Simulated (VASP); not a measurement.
The system is Si3As.

```xyz
4
Lattice="4.3569 0.0000 0.0000 0.0000 4.3569 0.0000 0.0000 0.0000 4.3569" Properties=species:S:1:pos:R:3 pbc="T T T"
Si    2.1784    0.0000    0.0000
Si    0.0000    2.1784    0.0000
Si    0.0000    0.0000    2.1784
As    0.0000    0.0000    0.0000
```

| Item | Value |
| --- | --- |
| Program | VASP 6.6.1 |
| Task | relaxation of cell and atoms |
| Functional | PBE |
| Potentials or basis | VASP PAW PBE potentials, release 64 (Si, As) |
| Cutoff | 500 eV |
| k mesh | 4 × 4 × 4 |
| Occupations | gaussian, width 0.1 eV |
| Spin | no spin polarisation |

At the start: pressure 30.5 GPa; volume 20.68 Å³/atom.

Q: How do energy, volume and symmetry change on relaxing?

A: Over 4 steps the energy falls by 580.9 meV/atom and the volume is 29.03 Å³/atom (+40.4 %); space group Pm-3m (No. 221, to 0.1 Å) before and after.

The path:
```
step  energy change (eV)  largest force (eV/Å)  pressure (GPa)  volume (Å³)
   1              0.0000                0.0000           30.47        82.70
   2             -1.8982                0.0000           -4.93       139.26
   3             -2.3231                0.0000            0.24       115.26
   4             -2.3235                0.0000           -0.07       116.13
```

Final structure:
```yaml
crystal:
  lattice:
    - [4.87880, 0.00000, 0.00000]
    - [0.00000, 4.87880, 0.00000]
    - [0.00000, 0.00000, 4.87880]
  atoms:
    - { symbol: Si, position: [0.50000, 0.00000, 0.00000] }
    - { symbol: Si, position: [0.00000, 0.50000, 0.00000] }
    - { symbol: Si, position: [0.00000, 0.00000, 0.50000] }
    - { symbol: As, position: [0.00000, 0.00000, 0.00000] }
```

Caveat: the k points lie up to 0.32 Å⁻¹ apart in the final cell, too coarse for converged energies and pressures of a metal; the volume moved by over 15 % at a fixed basis, so the end points are rough; an odd number of electrons without spin polarisation forces a metal; a magnetic or distorted state may lie lower.

Timing: the PBE cell relaxation behind this (4 atoms in its input) took 42 s of wall time on one MPI rank of Intel Xeon (Emerald Rapids). Launch command: `mpirun -np 1 vasp_std > vasp.out`. The host was shared with other jobs, which can slow a run.
